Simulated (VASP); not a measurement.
# Hf2Se3S3: single point with PBE+D3(BJ)

System: Hf2Se3S3.

```
Hf Se S
1.0
     7.36731   -0.04390   -0.01810
    -0.04390    7.51021   -0.04159
    -0.01810   -0.04159    7.37397
Hf Se S
4 6 6
Cartesian
  0.0762 4.6641 7.2970
  3.4419 5.3568 4.0328
  3.3282 6.4484 0.1587
  6.4446 1.6776 1.5045
  4.7360 1.1449 7.1510
  1.0176 2.2158 7.0113
  4.3642 7.2989 2.5528
  5.5051 5.8407 5.7294
  3.4473 2.9299 3.0088
  7.3913 1.1323 3.8563
  1.9579 4.8160 1.8772
  1.8621 6.1080 5.6114
  4.1970 4.1259 6.3376
  1.8692 2.3510 4.5639
  5.8713 4.0238 1.5752
  0.8523 6.8670 0.9504
```

| Item | Value |
| --- | --- |
| Program | VASP 6.6.1 |
| Task | single point |
| Functional | PBE |
| Dispersion | D3(BJ) |
| Potentials or basis | VASP PAW PBE potentials, release 64 (Hf_pv, Se, S) |
| Cutoff | 400 eV |
| k mesh | 1 × 1 × 1, shifted |
| Occupations | fermi-dirac, width 0.05 eV |
| Spin | no spin polarisation |

| Item | Value |
| --- | --- |
| Pressure | -1.4 GPa |
| Largest force | 1.862 eV/Å |
| Dispersion energy per atom | -0.311 eV |

Forces on the atoms (eV/Å):
```
Hf   0.869 -0.223  0.430
Hf   0.731 -0.375 -0.506
Hf   0.522 -0.500  0.644
Hf   0.762 -0.098 -0.571
Se  -0.871 -0.266 -0.797
Se  -1.025  0.715  1.380
Se   0.053 -0.450  0.706
Se   0.350  0.272 -0.422
Se  -0.351 -0.472 -0.788
Se  -0.126 -0.070  0.233
S    0.442  0.630  0.155
S   -1.459  0.417 -0.624
S   -0.496  0.010 -0.194
S    0.047  0.270 -0.307
S    0.504  0.082  0.379
S    0.048  0.058  0.283
```

Stress tensor (GPa, compression positive):
```
-2.99 -0.62  0.37
-0.62 -1.53  0.66
 0.37  0.66  0.44
```

Levels at points of the mesh, in eV from the Fermi level:
```tsv
k point	band 52	band 53	band 54	band 55	band 56	band 57	band 58	band 59	band 60	band 61
(0.25, 0.25, 0.25)	-1.40	-1.21	-1.14	-0.81	-0.49	0.49	0.69	0.82	1.08	1.16
```

Wall time 96 s on 1 thread of Intel Xeon 8259CL (shared host), peak memory 0.32 GiB.

Caveat: the atoms stand as in a frame of molecular dynamics; spin-orbit coupling is left out, which moves the levels of the heavy elements.
